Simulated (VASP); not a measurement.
Set up this calculation in VASP 6.6.1, as the native input.

- Task: single point
- Functional: PBE
- Dispersion: D3(BJ)
- Potentials or basis: VASP PAW PBE potentials, release 64 (Sn_d, O_h)
- Cutoff: 1000 eV
- k mesh: 6 × 6 × 1
- Occupations: gaussian, width 0.02 eV
- Spin: no spin polarisation
- Dipole correction: yes
- Further INCAR settings: ALGO = Normal; EDIFF = 1e-06; NBANDS = 28; NELMDL = -8

The structure of SnO lies in POSCAR:

```
SnO
1.0
    3.8205604524      0.0000000000      0.0000000000
    0.0000000000      3.8205604524      0.0000000000
    0.0000000000      0.0000000000     30.6334027017
Sn O
2 2
Direct
    0.5000000000      0.0000000000      0.4614138404
    0.0000000000      0.5000000000      0.5385861596
    0.0000000000      0.0000000000      0.5000000000
    0.5000000000      0.5000000000      0.5000000000
```

This cell differs from its parent crystal: a layer taken out of the bulk.

One way to write it, as run:

INCAR

```
SYSTEM = SnO
PREC = Accurate
ENCUT = 1000
EDIFF = 1E-6
ISMEAR = 0
SIGMA = 0.02
LREAL = .False.
LASPH = .True.
NELM = 120
ALGO = Normal
ISIF = 2
LWAVE = .False.
LCHARG = .False.
LDIPOL = .True.
IDIPOL = 3
DIPOL = 0.5 0.5 0.500
GGA = PE
IVDW = 12
NBANDS = 28
GGA_COMPAT = .False.
NELMDL = -8
```

KPOINTS

```
regular mesh
0
Gamma
  6 6 1
  0 0 0
```

Potentials or basis: VASP PAW PBE potentials, release 64 (Sn_d, O_h).

Launch:

```console
$ cat potpaw_PBE.64/Sn_d/POTCAR potpaw_PBE.64/O_h/POTCAR > POTCAR
$ mpirun -np 1 vasp_std > vasp.out
```

It gave:

```
Largest force              : 0.078 eV/Å
Band gap on the k mesh     : 3.09 eV (least direct gap 3.14 eV)
Dispersion energy per atom : -0.137 eV
```

Caveat: the cell differs from its parent crystal (a layer taken out of the bulk); spin-orbit coupling is left out, which moves the levels of the heavy elements.

It took 4.2 min on 1 thread of AMD EPYC 9R45 96-Core Processor (Zen 5) (shared host), peak memory 1.1 GiB.
